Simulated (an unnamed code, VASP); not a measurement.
# V in VASP and in the unnamed code

INCAR

```
SYSTEM = V
ALGO     = Normal         ! electronic algorithm
EDIFF    = 1E-6           ! SCF threshold, eV
ENCUT    = 520            ! plane-wave cutoff, eV
GGA      = PS             ! functional
ISIF     = 2              ! what is computed and relaxed
ISMEAR   = -1             ! smearing method
ISPIN    = 2              ! spin polarisation
LASPH    = .TRUE.         ! aspherical terms in the spheres
LCHARG   = .TRUE.         ! write CHGCAR
LELF     = .TRUE.         ! ELF
LMAXMIX  = 4              ! l up to which the mixer works
LORBIT   = 11             ! projections on sites
LREAL    = .FALSE.        ! projectors in reciprocal space
LVHAR    = .TRUE.       
LWAVE    = .FALSE.        ! write WAVECAR
MAGMOM   = 2.5 2.5        ! initial moments
NBANDS   = 24             ! bands
NELM     = 150            ! most SCF steps
NUPDOWN  = 5.0            ! fixed moment
PREC     = Accurate       ! precision mode
SIGMA    = 0.05           ! smearing width, eV
```

File KPOINTS:

```
k-points
0
G
  10 10 5
  0 0 0
```

File POSCAR:

```
V
1.0
    2.6042941027      0.0000000000      0.0000000000
   -1.3021470513      2.2553848518      0.0000000000
    0.0000000000      0.0000000000      4.7233360000
V
2
Direct
    0.3333333333      0.6666666667      0.2500000000
    0.6666666667      0.3333333333      0.7500000000
```

input.yaml

```yaml
crystal:
  lattice:
    - [2.6042941027, 0.0, 0.0]
    - [-1.3021470513, 2.2553848518, 0.0]
    - [0.0, 0.0, 4.723336]
  atoms:
    - { symbol: V, position: [0.3333333333, 0.6666666667, 0.25], spin: 2.5 }
    - { symbol: V, position: [0.6666666667, 0.3333333333, 0.75], spin: 2.5 }
hamiltonian:
  xc: pbesol
  pseudopotentials: { kind: paw }
magnetization:
  spin_polarized: true
  initial_magnetization: 5.0
  spin_locking: { lock_magnetization: hard }
kpoints:
  mp_grid: { grid: [10, 10, 5] }
scf:
  occupations: { method: fermi_dirac, width: 0.05 }
  lower_state_search: "off"
output:
  forces: true
  stress: true
  eigenvalues: true
```

Alike in both runs: task single point; functional PBEsol; k mesh 10 × 10 × 5; occupations fermi-dirac, width 0.05 eV; collinear spin; fixed moment 5 μB.

|  | VASP | unnamed code |
| --- | --- | --- |
| version | VASP 6.6.1 | unnamed code |
| potentials or method | VASP PAW PBE potentials, release 64 (V_sv) | unnamed-code PAW |
| plane-wave cutoff (eV) | 520 | 420 |
| valence electrons in the cell | 26 | 26 |

The unnamed code gave:

- pressure (GPa): 18.7
- traceless stress, the component that is largest in VASP (GPa): -22.57
- net moment per atom (μB): 2.50
- size of the moment on the site where the two differ most (μB): 2.00

Q: What did VASP give for the same quantities?

A: Pressure (GPa): 18.9; traceless stress, the component that is largest in VASP (GPa): -22.53; net moment per atom (μB): 2.50; size of the moment on the site where the two differ most (μB): 2.11.

VASP's potentials were made for PBE, not for PBEsol. Site moments also hang on the region over which each program counts them.

Time and hardware:

- unnamed code: 1.6 s of wall time on 2 threads of an Arm Neoverse V1, started by `dft run input.yaml --threads 2 --pin off --max-ram 5632MiB --backend cpu --events-out ev --progress --plain --runs-dir out`.

Each run was timed once on a host shared with other jobs, which can slow it. A run may also have computed things that aren't shown. The unnamed code was a development build. These times show the scale of the cost.
